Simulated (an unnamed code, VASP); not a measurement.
## One calculation of Sc, two programs

INCAR

```
PREC     = Accurate       # precision mode
ENCUT    = 600            # plane-wave cutoff, eV
EDIFF    = 1E-6           # SCF threshold, eV
ISMEAR   = 0              # smearing method
SIGMA    = 0.1            # smearing width, eV
LREAL    = F              # projectors in reciprocal space
LASPH    = T              # aspherical terms in the spheres
NELM     = 60             # most SCF steps
ALGO     = Normal         # electronic algorithm
ISIF     = 3              # what is computed and relaxed
LWAVE    = F              # write WAVECAR
LCHARG   = F              # write CHGCAR
GGA      = CA             # functional
IBRION   = 2              # ionic algorithm
NSW      = 100            # ionic steps
EDIFFG   = -0.002         # ionic threshold
```

File KPOINTS:

```
regular mesh
0
Gamma
  12 12 8
```

POSCAR

```
Sc
1.0
    3.2295824799      0.0000000028      0.0000000000
   -1.6147912424      2.7969004698      0.0000000000
    0.0000000000      0.0000000000      4.9862304553
Sc
2
Direct
    0.3333333333      0.6666666667      0.2500000000
    0.6666666667      0.3333333333      0.7500000000
```

Input for the unnamed code:

```yaml
crystal:
  lattice:
    - [3.2295824799, 2.8e-09, 0.0]
    - [-1.6147912424, 2.7969004698, 0.0]
    - [0.0, 0.0, 4.9862304553]
  atoms:
    - { symbol: Sc, position: [0.3333333333, 0.6666666667, 0.25] }
    - { symbol: Sc, position: [0.6666666667, 0.3333333333, 0.75] }
basis:
  ecutwfc: 420
kpoints:
  mp_grid: { grid: [12, 12, 8] }
hamiltonian:
  xc: lda
  pseudopotentials: { kind: paw, paw: { folder: soft_1 } }
scf:
  occupations: { method: gaussian, width: 0.1 }
output:
  forces: true
  stress: true
  eigenvalues: true
  write_density: true
  write_potential: true
  elf: true
  volumetric_format: npy
relax:
  adjacent_minimum: "off"
  f_tol: 0.002
  max_steps: 80
  cell: { stress_tol: 0.02 }
```

Alike in both runs: task relaxation of cell and atoms; functional LDA; k mesh 12 × 12 × 8; occupations gaussian, width 0.1 eV; no spin polarisation.

|  | VASP | unnamed code |
| --- | --- | --- |
| version | VASP 6.6.1 | unnamed code |
| potentials or method | VASP PAW LDA potentials, release 64 (Sc_sv) | scalar-relativistic, plane waves, PAW |
| plane-wave cutoff (eV) | 600 | 420 |
| valence electrons in the cell | 22 | 22 |

```tsv
	VASP	unnamed code	unnamed code less VASP
gap on the k mesh at the Fermi level, each at its own relaxed structure (eV)	none	none	-
relaxed volume (Å³/atom)	22.57	22.52	-0.047
relaxed length of the cell vector where the two differ most in proportion (Å)	4.991	4.986	-0.0051
```

The unnamed code warns that its potentials were made for another functional, while VASP's fit it. LDA's correlation is that of Perdew and Zunger in VASP and of Perdew and Wang (1992) in the unnamed code. A gap of «none» marks a metal or a gap that the smearing closes.

Run times:

- unnamed code: 1.5 s of wall time on 4 threads of an Intel Xeon 6975P-C (Granite Rapids), started by `dft run input.yaml --threads 4 --pin off --max-ram 10240MiB --backend cpu --events-out ev --progress --plain --runs-dir out`.

Each time is that of a single run on a shared host, so it is rough. The unnamed code's time covers its whole relaxation, of 2 steps. The unnamed code was a development build. These times show the scale of the cost.
